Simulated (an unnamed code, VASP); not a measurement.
# One calculation of F, two programs

File INCAR:

```
SYSTEM = F
PREC     = Accurate       ! precision mode
ENCUT    = 600            ! plane-wave cutoff, eV
EDIFF    = 1E-7           ! SCF threshold, eV
ISMEAR   = -1             ! smearing method
SIGMA    = 0.05           ! smearing width, eV
LREAL    = .False.        ! projectors in reciprocal space
LASPH    = .True.         ! aspherical terms in the spheres
NELM     = 60             ! most SCF steps
ALGO     = Normal         ! electronic algorithm
ISIF     = 3              ! what is computed and relaxed
LWAVE    = .False.        ! write WAVECAR
LCHARG   = .False.        ! write CHGCAR
GGA      = PE             ! functional
IBRION   = 2              ! ionic algorithm
NSW      = 100            ! ionic steps
EDIFFG   = -0.005         ! ionic threshold
```

The input KPOINTS:

```
regular mesh
0
Gamma
  16 16 16
  0 0 0
```

File POSCAR:

```
F
1.0
    0.0000000000      2.2322827293      2.2322827293
    2.2322827293      0.0000000000      2.2322827293
    2.2322827293      2.2322827293      0.0000000000
F
2
Direct
    0.0000000000      0.0000000000      0.0000000000
    0.2500000000      0.2500000000      0.2500000000
```

Input for the unnamed code:

```yaml
crystal:
  lattice:
    - [0.0, 2.2322827293, 2.2322827293]
    - [2.2322827293, 0.0, 2.2322827293]
    - [2.2322827293, 2.2322827293, 0.0]
  atoms:
    - { symbol: F, position: [0.0, 0.0, 0.0] }
    - { symbol: F, position: [0.25, 0.25, 0.25] }
kpoints:
  mp_grid: { grid: [16, 16, 16] }
scf:
  occupations: { method: fermi_dirac, width: 0.05 }
hamiltonian:
  xc: pbe
  pseudopotentials: { kind: paw }
output:
  forces: true
  stress: true
relax:
  f_tol: 0.005
  max_steps: 80
  cell: {}
```

Alike in both runs: task relaxation of cell and atoms; functional PBE; k mesh 16 × 16 × 16; occupations fermi-dirac, width 0.05 eV; no spin polarisation.

|  | VASP | unnamed code |
| --- | --- | --- |
| version | VASP 6.6.1 | unnamed code |
| potentials or method | VASP PAW PBE potentials, release 64 (F) | PAW with the unnamed code's default frozen-core files, scalar-relativistic |
| plane-wave cutoff (eV) | 600 | 420 |
| valence electrons in the cell | 14 | 14 |

```csv
,VASP,unnamed code,unnamed code less VASP
relaxed volume (Å³/atom),14.22,14.47,+0.256
relaxed cell length with the largest relative difference (Å),3.426,3.447,+0.0204
```

Noted on VASP's run: the volume moved by over 15 %.

Run times:

- unnamed code: 29 s of wall time on 1 thread (processor not recorded), started by `dft run input.yaml --threads 1 --pin off --max-ram 2048MiB --backend cpu --events-out ev --progress --plain --runs-dir out`.

Each time is that of a single run on a shared host, so it is rough. The unnamed code's time covers its whole relaxation, of 13 steps. The unnamed code was a development build. These times show the scale of the cost.
